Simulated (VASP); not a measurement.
MgO, 4 atoms in the cell. The structure is hexagonal, space group P6_3/mmc (No. 194). Conventional cell: a = 2.894 Å, b = 2.894 Å, c = 5.041 Å, α = 90.00°, β = 90.00°, γ = 120.00°. Mg (site symmetry -3m) has 6 O at 2.09 Å and 8 Mg at 2.52 to 2.89 Å within 2.9 Å. Within 2.9 Å of O (site symmetry -6m2) lie 6 Mg at 2.09 Å and 6 O at 2.89 Å. 

| Item | Value |
| --- | --- |
| Program | VASP 6.6.1 |
| Task | single point |
| Functional | r2SCAN |
| Potentials or basis | VASP PAW PBE potentials, release 64 (Mg_sv, O) |
| Cutoff | 920 eV |
| k mesh | 9 × 9 × 4 |
| Occupations | gaussian, width 0.01 eV |
| Spin | no spin polarisation |
| Dipole correction | no |
| Further INCAR settings | ALGO = Normal; EDIFF = 1e-06; NBANDS = 24 |

Potentials or basis: VASP PAW PBE potentials, release 64 (Mg_sv, O).

The run is started by

```console
$ cat potpaw_PBE.64/Mg_sv/POTCAR potpaw_PBE.64/O/POTCAR > POTCAR
$ cp INCAR.step1 INCAR
$ mpirun -np 1 vasp_std > vasp.out
$ cp INCAR.step2 INCAR
$ mpirun -np 1 vasp_std > vasp.out
```

Hardware: 1 thread of Intel(R) Xeon(R) Platinum 8488C (Sapphire Rapids) (shared host).

Task: Estimate the wall time of this run.

Result: Run time: 2.7 min on 1 thread of Intel(R) Xeon(R) Platinum 8488C (Sapphire Rapids) (shared host), peak memory 0.24 GiB. Counts: k points 36.
